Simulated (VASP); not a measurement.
Runs of VASP 6.6.1 on AcMnSi. The structure is that of space group P-6m2 (No. 187), or close to it. The cells are those of the table. 

```tsv
task	cell	k mesh	cutoff (eV)	gap on the mesh (eV)	pressure (GPa)	moment (μB)
single point	a = 4.357, b = 4.357, c = 4.593 Å, angles 90.0, 90.0, 120.0°, 3 atoms	6 × 6 × 4	520	none	-1.0	3.53
single point	a = 4.354, b = 4.354, c = 4.522 Å, angles 90.0, 90.0, 120.0°, 3 atoms	10 × 10 × 8	520	none	0.1	(a)
relaxation of shape and atoms at fixed volume	relaxed from a = 4.347, b = 4.347, c = 4.583 Å, angles 90.0, 90.0, 120.0°, 3 atoms	6 × 6 × 4	600	none	-0.7	3.53
single point	a = 4.326, b = 4.326, c = 4.659 Å, angles 90.0, 90.0, 120.0°, 3 atoms	6 × 6 × 4	520	none	-0.7	3.54
single point	a = 4.352, b = 4.352, c = 4.572 Å, angles 90.0, 90.0, 120.0°, 3 atoms	6 × 6 × 4	520	none	(b)	3.53
```

Alike in all rows: level PBE; potentials or basis VASP PAW PBE potentials, release 64 (Ac, Mn_pv, Si); spin collinear, ferromagnetic start; smearing gaussian 0.05 eV.

Q: Fill in the values left out.

A: (a) 3.67; (b) -0.6.

Caveats: spin-orbit coupling is left out, which moves the levels of the heavy elements.

A k mesh can miss the band edges, and the runs leave out spin-orbit coupling on Ac.

A gap of «none» marks levels without a gap at the run's occupations.

Wall-clock times with 3 atoms in the input: PBE single point (4 runs), 54 s to 2.7 min each; PBE cell relaxation, 2 min. They ran on one MPI rank of AMD EPYC 9R45 (Zen 5). Launch command: `mpirun -np 1 vasp_std > vasp.out`. Each time covers all that its run computed. The hosts were shared with other jobs, which can slow a run.
